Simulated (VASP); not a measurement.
# RbBr (P4/mmm) in VASP: a series of runs

The runs below take RbBr through single point, with r2SCAN.

Program: VASP 6.6.1. These are calculated values, not measurements. Logs are shortened: lines on timing, memory, paths and dates and some standing lists are left out, and cuts for length are marked.

## (1) The cell of the first run

It takes space group P4/mmm (No. 123, tetragonal). Conventional cell: a = 4.149 Å, b = 4.149 Å, c = 4.002 Å, α = 90.00°, β = 90.00°, γ = 90.00°. Rb (site symmetry 4/mmm) has 8 Br at 3.55 Å and 6 Rb at 4.00 to 4.15 Å within 4.7 Å. Br (site symmetry 4/mmm) has 8 Rb at 3.55 Å and 6 Br at 4.00 to 4.15 Å within 4.7 Å.

## (2) Single point, r2SCAN (uniaxial strain along c: -3.0 %, then relaxed in part)

POSCAR

```
RbBr
1.0
    4.1487650866      0.0000000000      0.0000000000
    0.0000000000      4.1487650866      0.0000000000
    0.0000000000      0.0000000000      4.0022949810
Rb Br
1 1
Direct
    0.0000000000      0.0000000000      0.0000000000
    0.5000000000      0.5000000000      0.5000000000
```

INCAR.step1

```
  ALGO = Normal
  EDIFF = 1E-4
  ENCUT = 520
  GGA = PE
  ISMEAR = 0
  LASPH = True
  LCHARG = False
  LREAL = False
  LWAVE = True
  NBANDS = 15
  NELM = 80
  PREC = Accurate
  SIGMA = 0.02
```

INCAR.step2

```
  ALGO = Normal
  EDIFF = 1E-7
  ENCUT = 520
  ISIF = 2
  ISMEAR = 0
  ISTART = 1
  LASPH = True
  LCHARG = False
  LMIXTAU = True
  LREAL = False
  LWAVE = False
  METAGGA = R2SCAN
  NBANDS = 15
  NELM = 80
  PREC = Accurate
  SIGMA = 0.02
```

KPOINTS

```
k-points
0
Gamma
  6 6 6
```

Potentials or basis: VASP PAW PBE potentials, release 64 (Rb_sv, Br).

The run is started by

```bash
$ cat potpaw_PBE.64/Rb_sv/POTCAR potpaw_PBE.64/Br/POTCAR > POTCAR
$ cp INCAR.step1 INCAR
$ mpirun -np 1 vasp_std > vasp.out
$ cp INCAR.step2 INCAR
$ mpirun -np 1 vasp_std > vasp.out
```

OUTCAR:

```text
EDIFF = 1E-7
   ENCUT = 520
   ISIF = 2
   ISMEAR = 0
   ISTART = 1
   LASPH = True
   LREAL = False
   METAGGA = R2SCAN
   NELM = 80
   PREC = Accurate

 ion  position               nearest neighbor table
   1  0.000  0.000  0.000-   2 3.55   2 3.55   2 3.55   2 3.55   2 3.55   2 3.55   2 3.55   2 3.55

   2  0.500  0.500  0.500-   1 3.55   1 3.55   1 3.55   1 3.55   1 3.55   1 3.55   1 3.55   1 3.55

  LATTYP: Found a simple tetragonal cell.
 ALAT       =     4.1487650866
 C/A-ratio  =     0.9646954931

  Lattice vectors:

 A1 = (   4.1487650866,   0.0000000000,   0.0000000000)
 A2 = (   0.0000000000,   4.1487650866,   0.0000000000)
 A3 = (   0.0000000000,   0.0000000000,   4.0022949810)

Analysis of symmetry for initial positions (statically):
=====================================================================
 Subroutine PRICEL returns:
 Original cell was already a primitive cell.

 Routine SETGRP: Setting up the symmetry group for a
 simple tetragonal supercell.

 Subroutine GETGRP returns: Found 16 space group operations
 (whereof 16 operations were pure point group operations)
 out of a pool of 16 trial point group operations.

The static configuration has the point symmetry D_4h.

Analysis of symmetry for dynamics (positions and initial velocities):
=====================================================================
 Subroutine PRICEL returns:
 Original cell was already a primitive cell.

 Routine SETGRP: Setting up the symmetry group for a
 simple tetragonal supercell.

 Subroutine GETGRP returns: Found 16 space group operations
 (whereof 16 operations were pure point group operations)
 out of a pool of 16 trial point group operations.

The dynamic configuration has the point symmetry D_4h.

 Subroutine INISYM returns: Found 16 space group operations
 (whereof 16 operations are pure point group operations),
 and found     1 'primitive' translations

----------------------------------------------------------------------------------------

                                     Primitive cell

  volume of cell :      68.8885

  direct lattice vectors                    reciprocal lattice vectors
     4.148765087  0.000000000  0.000000000     0.241035580  0.000000000  0.000000000
     0.000000000  4.148765087  0.000000000     0.000000000  0.241035580  0.000000000
     0.000000000  0.000000000  4.002294981     0.000000000  0.000000000  0.249856646

  length of vectors
     4.148765087  4.148765087  4.002294981     0.241035580  0.241035580  0.249856646

  position of ions in fractional coordinates (direct lattice)
     0.000000000  0.000000000  0.000000000
     0.500000000  0.500000000  0.500000000

  ion indices of the primitive-cell ions
   primitive index   ion index
                 1           1
                 2           2

----------------------------------------------------------------------------------------

 KPOINTS: k-points

Automatic generation of k-mesh.
 Grid dimensions read from file:
 generate k-points for:    6    6    6

 Generating k-lattice:

  Cartesian coordinates                     Fractional coordinates (reciprocal lattice)
     0.040172597  0.000000000  0.000000000     0.166666667  0.000000000  0.000000000
     0.000000000  0.040172597  0.000000000     0.000000000  0.166666667  0.000000000
     0.000000000  0.000000000  0.041642774     0.000000000  0.000000000  0.166666667

  Length of vectors
     0.040172597  0.040172597  0.041642774

  Shift w.r.t. Gamma in fractional coordinates (k-lattice)
     0.000000000  0.000000000  0.000000000

 Subroutine IBZKPT returns following result:
 ===========================================

 Found     40 irreducible k-points:

 Following reciprocal coordinates:
            Coordinates               Weight
  0.000000  0.000000  0.000000      1.000000
  0.166667  0.000000  0.000000      4.000000
  0.333333  0.000000  0.000000      4.000000
  0.500000  0.000000  0.000000      2.000000
  0.166667  0.166667  0.000000      4.000000
  0.333333  0.166667  0.000000      8.000000
[... 16 lines left out ...]
  0.333333  0.000000  0.333333      8.000000
  0.500000  0.000000  0.333333      4.000000
 [... further k-points ...]
   k-points           NKPTS =     40   k-points in BZ     NKDIM =     40   number of bands    NBANDS=     15
   number of dos      NEDOS =    301   number of ions     NIONS =      2
   total plane-waves  NPLWV =  30720
   dimension x,y,z NGX =    32 NGY =   32 NGZ =   30
   dimension x,y,z NGXF=    64 NGYF=   64 NGZF=   60
   ions per type =               1   1
   NGX,Y,Z   is equivalent  to a cutoff of  12.82, 12.82, 12.46 a.u.
   NGXF,Y,Z  is equivalent  to a cutoff of  25.65, 25.65, 24.92 a.u.
 SYSTEM =  unknown system
   PREC   = accura    normal or accurate (medium, high low for compatibility)
   ISTART =      1    job   : 0-new  1-cont  2-samecut
   ICHARG =      0    charge: 1-file 2-atom 10-const
   ISPIN  =      1    spin polarized calculation?
   LNONCOLLINEAR =      F non collinear calculations
   LSORBIT =      F    spin-orbit coupling
   LASPH  =      T    aspherical Exc in radial PAW
   ENCUT  =  520.0 eV  38.22 Ry    6.18 a.u.   7.71  7.71  7.44*2*pi/ulx,y,z
   NELM   =     80;   NELMIN=  2; NELMDL=  0     # of ELM steps
   EDIFF  = 0.1E-06   stopping-criterion for ELM
   LREAL  =      F    real-space projection
   EDIFFG = 0.1E-05   stopping-criterion for IOM
   NSW    =      0    number of steps for IOM
   IBRION =     -1    ionic relax: 0-MD 1-quasi-New 2-CG
   NFREE  =      0    steps in history (QN), initial steepest desc. (CG)
   ISIF   =      2    stress and relaxation
   ISYM   =      2    0-nonsym 1-usesym 2-fastsym
   POTIM  = 0.5000    time-step for ionic-motion
   TEBEG  =    0.0;   TEEND  =   0.0 temperature during run
   PSTRESS=    0.0 pullay stress
   NELECT =      16.0000    total number of electrons
   NUPDOWN=      -1.0000    fix difference up-down
   EMIN   =  10.00;   EMAX   =-10.00  energy-range for DOS
   EFERMI =   0.00;   METHOD = LEGACY
   ISMEAR =     0;   SIGMA  =   0.02  broadening in eV -4-tet -1-fermi 0-gaus
   EFERMI_NEDOS =   21; number of points for ismear=-14 and -15
   IALGO  =     38    algorithm
   IMIX   =      4    mixing-type and parameters
     AMIX     =   0.40;   BMIX     =  1.00
     AMIX_MAG =   1.60;   BMIX_MAG =  1.00
  volume/ion in A,a.u.               =      34.44       232.44
  Fermi-wavevector in a.u.,A,eV,Ry     =   1.006312  1.901654 13.778122  1.012663
  Thomas-Fermi vector in A             =   2.139046
   LORBIT       =      0    0 simple, 1 ext, 2 COOP (PROOUT), +10 PAW based schemes
   METAGGA = R2SCAN    functional components
   LHFCALC =     F    Hartree Fock is set to
   AEXX    =    0.0000 exact exchange contribution
   IVDW    =     0    specifies the selected vdW correction
   LEPSILON=     F    determine dielectric tensor
   LRPA    =     F    only Hartree local field effects (RPA)
 non-spin polarized calculation
 Gauss-broadening in eV      SIGMA  =   0.02
  energy-cutoff  :      520.00
  volume of cell :       68.89
 maximum number of plane-waves:      1876
 NGX is ok and might be reduce to    32

 number of electron      16.0000001 magnetization

 Free energy of the ion-electron system (eV)
  ---------------------------------------------------
  ext. energy  EPLUGINS =         0.00000000
  ---------------------------------------------------
  free energy    TOTEN  =       -31.10260611 eV

  energy without entropy =      -31.10260611  energy(sigma->0) =      -31.10260611

 E-fermi :  -0.7126     XC(G=0):  -8.4153

 val. band max:       -0.8348197155   @ k =   0.5000   0.5000   0.0000
 cond. band min:       3.9391582844   @ k =   0.0000   0.0000   0.0000
 fundamental gap:      4.7739779999
 Fermi energy:        -0.7126238114

 k-point     1 :       0.0000    0.0000    0.0000
  band No.  band energies     occupation
      1     -26.8227      2.00000
      2     -14.0429      2.00000
      3     -10.2654      2.00000
      4     -10.2654      2.00000
      5     -10.2335      2.00000
      6      -1.1695      2.00000
      7      -1.1695      2.00000
      8      -0.9738      2.00000
      9       3.9392      0.00000
     10       5.0595      0.00000
     11       5.2301      0.00000
     12       9.6042      0.00000
     13       9.9323      0.00000
     14       9.9323      0.00000
     15      12.2727      0.00000

 k-point     2 :       0.1667    0.0000    0.0000
  band No.  band energies     occupation
      1     -26.8177      2.00000
      2     -14.0441      2.00000
      3     -10.2915      2.00000
      4     -10.2532      2.00000
      5     -10.2227      2.00000
      6      -1.6434      2.00000
      7      -1.1949      2.00000
      8      -0.9904      2.00000
      9       4.5895      0.00000
     10       5.4008      0.00000
     11       5.7062      0.00000
     12       9.5327      0.00000
     13       9.8185      0.00000
     14      10.0891      0.00000
     15      11.1140      0.00000

 k-point     3 :       0.3333    0.0000    0.0000
  band No.  band energies     occupation
      1     -26.8077      2.00000
      2     -14.0484      2.00000
      3     -10.3356      2.00000
      4     -10.2285      2.00000
      5     -10.2009      2.00000
      6      -2.3882      2.00000
      7      -1.2471      2.00000
      8      -1.0249      2.00000
      9       5.8359      0.00000
     10       6.0767      0.00000
     11       6.9776      0.00000
     12       9.3750      0.00000
     13       9.5886      0.00000
     14       9.7717      0.00000
     15      10.4770      0.00000

 k-point     4 :       0.5000    0.0000    0.0000
  band No.  band energies     occupation
      1     -26.8027      2.00000
      2     -14.0516      2.00000
      3     -10.3536      2.00000
      4     -10.2161      2.00000
      5     -10.1899      2.00000
      6      -2.7017      2.00000
      7      -1.2740      2.00000
      8      -1.0428      2.00000
      9       6.4582      0.00000
     10       6.9248      0.00000
     11       7.4589      0.00000
     12       8.4570      0.00000
     13       9.8441      0.00000
     14       9.8983      0.00000
     15      10.7754      0.00000
[... 307 lines left out ...]
 k-point    22 :       0.1667    0.0000    0.3333
  band No.  band energies     occupation
      1     -26.7960      2.00000
      2     -13.9848      2.00000
      3     -10.4404      2.00000
      4     -10.2773      2.00000
      5     -10.2102      2.00000
      6      -2.2642      2.00000
      7      -1.4694      2.00000
      8      -1.1786      2.00000
      9       6.0103      0.00000
     10       6.1777      0.00000
     11       7.4583      0.00000
     12       8.6778      0.00000
     13       8.9479      0.00000
     14       9.8341      0.00000
     15      10.4319      0.00000

 k-point    23 :       0.3333    0.0000    0.3333
  band No.  band energies     occupation
      1     -26.7868      2.00000
      2     -13.9162      2.00000
      3     -10.5186      2.00000
      4     -10.4038      2.00000
      5     -10.1923      2.00000
      6      -2.1080      2.00000
      7      -1.8547      2.00000
      8      -1.1100      2.00000
      9       5.6775      0.00000
     10       6.2327      0.00000
     11       7.9994      0.00000
     12       8.5990      0.00000
     13       8.7090      0.00000
     14       9.1988      0.00000
     15      10.9656      0.00000

 k-point    24 :       0.5000    0.0000    0.3333
  band No.  band energies     occupation
      1     -26.7822      2.00000
      2     -13.8811      2.00000
      3     -10.5313      2.00000
      4     -10.4925      2.00000
      5     -10.1834      2.00000
      6      -2.1814      2.00000
      7      -1.8666      2.00000
      8      -1.0749      2.00000
      9       5.4576      0.00000
     10       6.1391      0.00000
     11       7.9285      0.00000
     12       8.0910      0.00000
     13       9.0367      0.00000
     14      10.3227      0.00000
     15      11.3824      0.00000

 [... further k-points ...]

------------------------ aborting loop because EDIFF is reached ----------------------------------------

  FORCE on cell =-STRESS in cart. coord.  units (eV):
  Direction    XX          YY          ZZ          XY          YZ          ZX
  --------------------------------------------------------------------------------------
  -------------------------------------------------------------------------------------
  Total        0.0107284      0.0107284      0.5015143      0.0000000      0.0000000     -0.0000000
  in kB        0.2495167      0.2495167     11.6639885      0.0000000      0.0000000     -0.0000000
  external PRESSURE =       4.0543406 kB  Pullay stress =       0.0000000 kB

 VOLUME and BASIS-vectors are now :
 -----------------------------------------------------------------------------
  energy-cutoff  :      520.00
  volume of cell :       68.89
      direct lattice vectors                 reciprocal lattice vectors
     4.148765087  0.000000000  0.000000000     0.241035580  0.000000000  0.000000000
     0.000000000  4.148765087  0.000000000     0.000000000  0.241035580  0.000000000
     0.000000000  0.000000000  4.002294981     0.000000000  0.000000000  0.249856646

 POSITION                                       TOTAL-FORCE (eV/Angst)
 -----------------------------------------------------------------------------------
      0.00000      0.00000      0.00000         0.000000      0.000000      0.000000
      2.07438      2.07438      2.00115         0.000000      0.000000      0.000000
 -----------------------------------------------------------------------------------
    total drift:                                0.000000      0.000000     -0.000000

  FREE ENERGIE OF THE ION-ELECTRON SYSTEM (eV)
  ---------------------------------------------------
  free  energy   TOTEN  =       -31.1026061131 eV

  energy  without entropy=      -31.1026061131  energy(sigma->0) =      -31.10260611
```

Run time: 53 s. Hardware: 1 thread of Intel Xeon 6975P-C (Granite Rapids), shared host; peak memory 0.2 GiB.

What came out:

```yaml
Free_energy: -31.1026 eV
Pressure: 0.4 GPa
Band_gap_on_the_k_mesh: 4.77 eV (least direct gap 4.91 eV)
```

Stress tensor (GPa, compression positive):
```
0.02 0.00 0.00
0.00 0.02 0.00
0.00 0.00 1.17
```

Caveat: the cell differs from its parent crystal (uniaxial strain along c: -3.0 %, then relaxed in part); the PAW data sets were made with another functional, which shifts forces and pressure a little. A k mesh can miss the band edges.

## (3) Single point, r2SCAN (uniaxial strain along c: -3.0 %)

POSCAR

```
RbBr
1.0
    4.1570228798      0.0000000000      0.0000000000
    0.0000000000      4.1570228798      0.0000000000
    0.0000000000      0.0000000000      4.0022949810
Rb Br
1 1
Direct
    0.0000000000      0.0000000000      0.0000000000
    0.5000000000      0.5000000000      0.5000000000
```

INCAR.step1

```
PREC = Accurate
ENCUT = 520
ISMEAR = 0
SIGMA = 0.02
LREAL = False
LASPH = True
NELM = 80
NBANDS = 15
GGA = PE
ALGO = Normal
EDIFF = 1E-4
LWAVE = True
LCHARG = False
```

INCAR.step2

```
PREC = Accurate
ENCUT = 520
EDIFF = 1E-6
ISMEAR = 0
SIGMA = 0.02
LREAL = False
LASPH = True
NELM = 80
ALGO = Normal
ISIF = 2
LWAVE = False
LCHARG = False
METAGGA = R2SCAN
LMIXTAU = True
NBANDS = 15
ISTART = 1
```

KPOINTS

```
regular mesh
0
Gamma
  6 6 6
```

Potentials or basis: VASP PAW PBE potentials, release 64 (Rb_sv, Br).

The run is started by

```bash
$ cat potpaw_PBE.64/Rb_sv/POTCAR potpaw_PBE.64/Br/POTCAR > POTCAR
$ cp INCAR.step1 INCAR
$ mpirun -np 1 vasp_std > vasp.out
$ cp INCAR.step2 INCAR
$ mpirun -np 1 vasp_std > vasp.out
```

It took 50 s on 1 thread of Intel Xeon 6975P-C (Granite Rapids), shared host; peak memory 0.19 GiB.

It converged, with:

```yaml
Free_energy: -31.1026 eV
Pressure: 0.3 GPa
Band_gap_on_the_k_mesh: 4.75 eV (least direct gap 4.89 eV)
```

Stress tensor (GPa, compression positive):
```
-0.07  0.00  0.00
 0.00 -0.07  0.00
 0.00  0.00  1.13
```

Levels at points of the mesh, in eV from the valence-band top:
| k point | band 4 | band 5 | band 6 | band 7 | band 8 | band 9 | band 10 | band 11 | band 12 | band 13 |
| --- | --- | --- | --- | --- | --- | --- | --- | --- | --- | --- |
| (0.00, 0.00, 0.00) | -9.44 | -9.41 | -0.34 | -0.34 | -0.14 | 4.75 | 5.89 | 6.07 | 10.41 | 10.76 |
| (0.50, 0.00, 0.00) | -9.40 | -9.37 | -1.86 | -0.45 | -0.20 | 7.28 | 7.73 | 8.26 | 9.29 | 10.66 |
| (0.50, 0.50, 0.00) | -9.74 | -9.34 | -1.20 | -1.20 | 0.00 | 5.76 | 7.01 | 8.82 | 8.82 | 11.53 |
| (0.00, 0.00, 0.50) | -9.38 | -9.38 | -1.88 | -0.40 | -0.40 | 7.39 | 7.80 | 8.47 | 9.19 | 10.37 |
| (0.50, 0.00, 0.50) | -9.72 | -9.35 | -1.26 | -1.16 | -0.18 | 5.84 | 6.69 | 8.36 | 8.50 | 11.61 |
| (0.50, 0.50, 0.50) | -9.64 | -9.64 | -1.55 | -1.48 | -1.48 | 8.74 | 8.74 | 8.94 | 9.96 | 9.96 |

Caveat: the cell differs from its parent crystal (uniaxial strain along c: -3.0 %); the PAW data sets were made with another functional, which shifts forces and pressure a little. A k mesh can miss the band edges.

[end of part 1 of 2]
